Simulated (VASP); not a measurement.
# Ge2Sb2O (I4/mmm) in VASP: notebook, part 2 of 2

VASP 6.6.1. Earlier steps stand in the parts before.

## Step 5: Relaxation of cell and atoms, PBE

The input, INCAR:

```
ALGO = Normal
EDIFF = 1E-6
EDIFFG = -0.04
ENCUT = 600
GGA = PE
IBRION = 2
ISIF = 3
ISMEAR = 0
LASPH = True
LCHARG = False
LREAL = False
LWAVE = False
NELM = 100
NSW = 90
PREC = Accurate
SIGMA = 0.1
```

The input, KPOINTS:

```
k-points
0
Gamma
  6 6 6
```

The input, POSCAR:

```
Ge2Sb2O
1.0
   -2.2289974200      2.2289974200      5.1723809300
    2.2289974200     -2.2289974200      5.1723809300
    2.2289974200      2.2289974200     -5.1723809300
Ge Sb O
2 2 1
Direct
    0.7500000000      0.2500000000      0.5000000000
    0.2500000000      0.7500000000      0.5000000000
    0.6184212000      0.6184212000      0.0000000000
    0.3815788000      0.3815788000      0.0000000000
    0.0000000000      0.0000000000      0.0000000000
```

Potentials or basis: VASP PAW PBE potentials, release 64 (Ge_d, Sb, O).

Command:

```
cat potpaw_PBE.64/Ge_d/POTCAR potpaw_PBE.64/Sb/POTCAR potpaw_PBE.64/O/POTCAR > POTCAR
mpirun -np 1 vasp_std > vasp.out
```

OUTCAR:

```text
EDIFF = 1E-6
   EDIFFG = -0.04
   ENCUT = 600
   GGA = PE
   IBRION = 2
   ISIF = 3
   ISMEAR = 0
   LASPH = True
   LREAL = False
   NELM = 100
   NSW = 90
   PREC = Accurate

 ion  position               nearest neighbor table
   1  0.750  0.250  0.500-   4 2.61   3 2.61   4 2.61   3 2.61
   2  0.250  0.750  0.500-   4 2.61   3 2.61   4 2.61   3 2.61
   3  0.618  0.618  0.000-   4 2.45   1 2.61   2 2.61   1 2.61   2 2.61
   4  0.382  0.382  0.000-   3 2.45   2 2.61   1 2.61   2 2.61   1 2.61
   5  0.000  0.000  0.000-

  LATTYP: Found a body centered tetragonal cell.
 ALAT       =     4.4579948400
 C/A-ratio  =     2.3204965980

  Lattice vectors:

 A1 = (  -2.2289974200,   2.2289974200,   5.1723809300)
 A2 = (   2.2289974200,  -2.2289974200,   5.1723809300)
 A3 = (   2.2289974200,   2.2289974200,  -5.1723809300)

Analysis of symmetry for initial positions (statically):
=====================================================================
 Subroutine PRICEL returns:
 Original cell was already a primitive cell.

 Routine SETGRP: Setting up the symmetry group for a
 body centered tetragonal supercell.

 Subroutine GETGRP returns: Found 16 space group operations
 (whereof 16 operations were pure point group operations)
 out of a pool of 16 trial point group operations.

The static configuration has the point symmetry D_4h.

Analysis of symmetry for dynamics (positions and initial velocities):
=====================================================================
 Subroutine PRICEL returns:
 Original cell was already a primitive cell.

 Routine SETGRP: Setting up the symmetry group for a
 body centered tetragonal supercell.

 Subroutine GETGRP returns: Found 16 space group operations
 (whereof 16 operations were pure point group operations)
 out of a pool of 16 trial point group operations.

The dynamic configuration has the point symmetry D_4h.

 Subroutine INISYM returns: Found 16 space group operations
 (whereof 16 operations are pure point group operations),
 and found     1 'primitive' translations

----------------------------------------------------------------------------------------

                                     Primitive cell

  volume of cell :     102.7944

  direct lattice vectors                    reciprocal lattice vectors
    -2.228997420  2.228997420  5.172380930     0.000000000  0.224316096  0.096667281
     2.228997420 -2.228997420  5.172380930     0.224316096  0.000000000  0.096667281
     2.228997420  2.228997420 -5.172380930     0.224316096  0.224316096  0.000000000

  length of vectors
     6.057258743  6.057258743  6.057258743     0.244258622  0.244258622  0.317230866

  position of ions in fractional coordinates (direct lattice)
     0.750000000  0.250000000  0.500000000
     0.250000000  0.750000000  0.500000000
     0.618421200  0.618421200  0.000000000
     0.381578800  0.381578800  0.000000000
     0.000000000  0.000000000  0.000000000

  ion indices of the primitive-cell ions
   primitive index   ion index
                 1           1
                 2           2
                 3           3
                 4           4
                 5           5

----------------------------------------------------------------------------------------

 KPOINTS: k-points

Automatic generation of k-mesh.
 Grid dimensions read from file:
 generate k-points for:    6    6    6

 Generating k-lattice:

  Cartesian coordinates                     Fractional coordinates (reciprocal lattice)
     0.000000000  0.037386016  0.016111213     0.166666667 -0.000000000  0.000000000
     0.037386016  0.000000000  0.016111213    -0.000000000  0.166666667  0.000000000
     0.037386016  0.037386016  0.000000000     0.000000000  0.000000000  0.166666667

  Length of vectors
     0.040709770  0.040709770  0.052871811

  Shift w.r.t. Gamma in fractional coordinates (k-lattice)
     0.000000000  0.000000000  0.000000000

 Subroutine IBZKPT returns following result:
 ===========================================

 Found     30 irreducible k-points:

 Following reciprocal coordinates:
            Coordinates               Weight
  0.000000  0.000000  0.000000      1.000000
  0.166667  0.000000 -0.000000      8.000000
  0.333333  0.000000 -0.000000      8.000000
  0.500000  0.000000 -0.000000      4.000000
  0.166667  0.166667 -0.000000      8.000000
  0.333333  0.166667 -0.000000     16.000000
[... 16 lines left out ...]
 -0.333333 -0.333333  0.166667      8.000000
 -0.166667 -0.333333  0.166667      8.000000
 [... further k-points ...]
   k-points           NKPTS =     30   k-points in BZ     NKDIM =     30   number of bands    NBANDS=     26
   number of dos      NEDOS =    301   number of ions     NIONS =      5
   total plane-waves  NPLWV = 110592
   dimension x,y,z NGX =    48 NGY =   48 NGZ =   48
   dimension x,y,z NGXF=    96 NGYF=   96 NGZF=   96
   ions per type =               2   2   1
   NGX,Y,Z   is equivalent  to a cutoff of  13.17, 13.17, 13.17 a.u.
   NGXF,Y,Z  is equivalent  to a cutoff of  26.35, 26.35, 26.35 a.u.
 SYSTEM =  unknown system
   PREC   = accura    normal or accurate (medium, high low for compatibility)
   ISTART =      0    job   : 0-new  1-cont  2-samecut
   ICHARG =      2    charge: 1-file 2-atom 10-const
   ISPIN  =      1    spin polarized calculation?
   LNONCOLLINEAR =      F non collinear calculations
   LSORBIT =      F    spin-orbit coupling
   LASPH  =      T    aspherical Exc in radial PAW
   ENCUT  =  600.0 eV  44.10 Ry    6.64 a.u.  12.10 12.10 12.10*2*pi/ulx,y,z
   NELM   =    100;   NELMIN=  2; NELMDL= -5     # of ELM steps
   EDIFF  = 0.1E-05   stopping-criterion for ELM
   LREAL  =      F    real-space projection
   EDIFFG = -.4E-01   stopping-criterion for IOM
   NSW    =     90    number of steps for IOM
   IBRION =      2    ionic relax: 0-MD 1-quasi-New 2-CG
   NFREE  =      1    steps in history (QN), initial steepest desc. (CG)
   ISIF   =      3    stress and relaxation
   ISYM   =      2    0-nonsym 1-usesym 2-fastsym
   POTIM  = 0.5000    time-step for ionic-motion
   TEBEG  =    0.0;   TEEND  =   0.0 temperature during run
   PSTRESS=    0.0 pullay stress
   NELECT =      44.0000    total number of electrons
   NUPDOWN=      -1.0000    fix difference up-down
   EMIN   =  10.00;   EMAX   =-10.00  energy-range for DOS
   EFERMI =   0.00;   METHOD = LEGACY
   ISMEAR =     0;   SIGMA  =   0.10  broadening in eV -4-tet -1-fermi 0-gaus
   EFERMI_NEDOS =   21; number of points for ismear=-14 and -15
   IALGO  =     38    algorithm
   IMIX   =      4    mixing-type and parameters
     AMIX     =   0.40;   BMIX     =  1.00
     AMIX_MAG =   1.60;   BMIX_MAG =  1.00
  volume/ion in A,a.u.               =      20.56       138.74
  Fermi-wavevector in a.u.,A,eV,Ry     =   1.233775  2.331496 20.710787  1.522200
  Thomas-Fermi vector in A             =   2.368491
   LORBIT       =      0    0 simple, 1 ext, 2 COOP (PROOUT), +10 PAW based schemes
   GGA     = PE    functional components
   LHFCALC =     F    Hartree Fock is set to
   AEXX    =    0.0000 exact exchange contribution
   IVDW    =     0    specifies the selected vdW correction
   LEPSILON=     F    determine dielectric tensor
   LRPA    =     F    only Hartree local field effects (RPA)
 conjugate gradient relaxation of ions
 non-spin polarized calculation
 Gauss-broadening in eV      SIGMA  =   0.10
  energy-cutoff  :      600.00
  volume of cell :      102.79
 maximum number of plane-waves:      3460
   NGX = 25   NGY = 25   NGZ = 25

--------------------------------------- Ionic step        1  -------------------------------------------

 number of electron      44.0000013 magnetization

 Free energy of the ion-electron system (eV)
  ---------------------------------------------------
  ext. energy  EPLUGINS =         0.00000000
  ---------------------------------------------------
  free energy    TOTEN  =       -17.93266674 eV

  energy without entropy =      -17.91651777  energy(sigma->0) =      -17.92459226

------------------------ aborting loop because EDIFF is reached ----------------------------------------

  FORCE on cell =-STRESS in cart. coord.  units (eV):
  Direction    XX          YY          ZZ          XY          YZ          ZX
  --------------------------------------------------------------------------------------
  -------------------------------------------------------------------------------------
  Total        8.4314329      8.4314329     14.8519233      0.0000000      0.0000000      0.0000000
  in kB      131.4142158    131.4142158    231.4854266      0.0000000      0.0000000      0.0000000
  external PRESSURE =     164.7712861 kB  Pullay stress =       0.0000000 kB
[... 2214 lines left out ...]
     25      13.5568      0.00000
     26      15.2403      0.00000

 [... further k-points ...]

[... ionic steps 4 to 31 ...]

--------------------------------------- Ionic step       32  -------------------------------------------

 number of electron      43.9999965 magnetization

------------------------ aborting loop because EDIFF is reached ----------------------------------------
[... 73 lines left out ...]
--------------------------------------- Ionic step       34  -------------------------------------------

 number of electron      43.9999985 magnetization

 Free energy of the ion-electron system (eV)
  ---------------------------------------------------
  ext. energy  EPLUGINS =         0.00000000
  ---------------------------------------------------
  free energy    TOTEN  =       -20.55566660 eV

  energy without entropy =      -20.54053707  energy(sigma->0) =      -20.54810184

 E-fermi :   6.8945     XC(G=0): -10.5055

 val. band max:        6.8684410124   @ k =   0.1667   0.1667  -0.0000
 cond. band min:       6.9090295153   @ k =   0.5000   0.1667  -0.0000
 fundamental gap:      0.0405885028
 Fermi energy:         6.8945406172
[... 728 lines left out ...]
  FREE ENERGIE OF THE ION-ELECTRON SYSTEM (eV)
  ---------------------------------------------------
  free  energy   TOTEN  =       -20.5556666018 eV

  energy  without entropy=      -20.5405370738  energy(sigma->0) =      -20.54810184

 reached required accuracy - stopping structural energy minimisation
```

OSZICAR:

```text
N       E                     dE             d eps       ncg     rms          rms(c)
DAV:   1     0.402813620641E+03    0.40281E+03   -0.22463E+04  1768   0.361E+03
DAV:   2     0.494735180002E+02   -0.35334E+03   -0.34770E+03  1624   0.753E+02
DAV:   3    -0.173320046360E+02   -0.66806E+02   -0.65147E+02  1896   0.196E+02
DAV:   4    -0.215234916656E+02   -0.41915E+01   -0.41331E+01  1762   0.517E+01
[... 406 lines left out ...]
DAV:   4    -0.205558225094E+02    0.15878E-02   -0.67253E-03  2056   0.380E-01    0.873E-02
DAV:   5    -0.205556727888E+02    0.14972E-03   -0.72902E-04  1992   0.191E-01    0.264E-02
DAV:   6    -0.205556689146E+02    0.38742E-05   -0.98482E-05  1820   0.905E-02    0.130E-02
DAV:   7    -0.205556668483E+02    0.20664E-05   -0.86740E-06  1800   0.262E-02    0.391E-03
DAV:   8    -0.205556666018E+02    0.24648E-06   -0.11445E-06   860   0.705E-03
  34 F= -.20555667E+02 E0= -.20548102E+02  d E =-.176694E-01
```

Wall time 81 min (1 thread of Oxide Virtual Turin-like, shared host); peak memory 0.39 GiB.

What came out:

* Free energy: -20.5557 eV
* Relaxed volume: 20.34 Å³/atom
* Relaxed cell: a = 8.004 Å, b = 8.004 Å, c = 8.004 Å, α = 153.53°, β = 153.53°, γ = 37.78°
* Space group after relaxing (to 0.1 Å): I4/mmm (No. 139)
* Pressure after relaxing: 0.2 GPa
* Largest force after relaxing: 0.038 eV/Å
* Band gap on the k mesh: zero (bands 22 and 23 overlap by 2.71 eV)

Forces on the atoms (eV/Å):
```
Ge   0.000  0.000  0.000
Ge   0.000  0.000  0.000
Sb   0.000  0.000 -0.038
Sb   0.000  0.000  0.038
O    0.000  0.000  0.000
```

Stress tensor (GPa, compression positive):
```
0.31 0.00 0.00
0.00 0.31 0.00
0.00 0.00 0.08
```

Final structure:
```yaml
crystal:
  lattice:
    - [-1.83229, 1.83229, 7.57305]
    - [1.83229, -1.83229, 7.57305]
    - [1.83229, 1.83229, -7.57305]
  atoms:
    - { symbol: Ge, position: [0.75000, 0.25000, 0.50000] }
    - { symbol: Ge, position: [0.25000, 0.75000, 0.50000] }
    - { symbol: Sb, position: [0.59166, 0.59166, 0.00000] }
    - { symbol: Sb, position: [0.40834, 0.40834, 0.00000] }
    - { symbol: O, position: [0.00000, 0.00000, 0.00000] }
```

Levels at points of the mesh, in eV from the Fermi level:
```
           k point  band 20  band 21  band 22  band 23  band 24  band 25
(0.00, 0.00, 0.00)    -2.28    -1.44    -0.47     1.85     1.85     2.68
(0.50, 0.00, 0.00)    -0.95     0.27     0.58     0.59     0.74     2.38
(0.50, 0.50, 0.00)    -3.07    -2.04    -1.36    -0.87    -0.46     1.03
(0.50, 0.50, 0.50)    -1.86    -1.42     1.78     1.78     2.29     2.82
```

Caveat: a cell axis changed by over 15 % at a fixed basis, so the end point is rough; spin-orbit coupling is left out, which moves the levels of the heavy elements.

## Step 6: The runs side by side

```csv
task,cell,k mesh,cutoff (eV),gap on the mesh (eV),pressure (GPa),largest force (eV/Å)
single point,"a = 6.057 Å, angles 136.8, 136.8, 62.7°, 5 atoms, atomic positions A",6 × 6 × 6,520,none,16.5,3.05
single point,"a = 5.400 Å, angles 115.7, 115.7, 97.6°, 5 atoms, atomic positions B",6 × 6 × 6,520,none,0.1,0.05
single point,"a = 5.411 Å, angles 115.6, 115.6, 97.9°, 5 atoms, atomic positions C",10 × 10 × 10,520,none,0.0,0.03
relaxation of cell and atoms,"relaxed from a = 6.057 Å, angles 136.8, 136.8, 62.7°, 5 atoms, atomic positions A",6 × 6 × 6,600,none,0.2,0.04
```

Alike in all rows: level PBE; potentials or basis VASP PAW PBE potentials, release 64 (Ge_d, Sb, O); no spin polarisation; smearing gaussian 0.1 eV.

Caveats: spin-orbit coupling is left out, which moves the levels of the heavy elements; the stress differs along the axes, from 13 to 23 GPa (at least some runs); forces of over 1 eV/Å act on the atoms, so gaps and moduli don't describe the material at rest (at least some runs); a cell axis changed by over 15 % at a fixed basis, so the end point is rough (at least some runs).

Total energies depend on the potentials used, so only differences within one code and one set of settings carry meaning.

The gap in the log of VASP goes by the Fermi energy; the results here count the filled bands.